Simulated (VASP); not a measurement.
Runs of VASP 6.6.1 on Si. The structure is tetragonal, space group I4/mmm (No. 139). The conventional cell has a = 3.254 Å, b = 3.254 Å, c = 2.641 Å, α = 90.00°, β = 90.00°, γ = 90.00°. Within 3.5 Å of Si (site symmetry 4/mmm) lie 14 Si at 2.64 to 3.25 Å. 

```tsv
smearing	gap on the mesh (eV)	pressure (GPa)
fermi-dirac 0.15 eV	none	(a)
fermi-dirac 0.1 eV	none	3.5
fermi-dirac 0.05 eV	none	3.5
fermi-dirac 0.25 eV	none	3.8
fermi-dirac 0.025 eV	none	3.4
```

Alike in all rows: task single point; level PBE; potentials or basis VASP PAW PBE potentials, release 64 (Si); no spin polarisation; cell as given; k mesh 13 × 13 × 13; cutoff (eV) 500.

Estimate the missing entries.

(a) 3.6.

Caveats: the cell stands under pressure; so wide a smearing shifts energies and pressures (at least some runs).

A gap of «none» marks levels without a gap at the run's occupations.

Timing: 5 timed runs behind this (PBE single point) needed 12 to 14 s of wall time each (median 14 s), on one MPI rank of AMD EPYC 7R13 (Zen 3). Launch command: `mpirun -np 1 vasp_std > vasp.out`. The hosts were shared, so the times are rough.
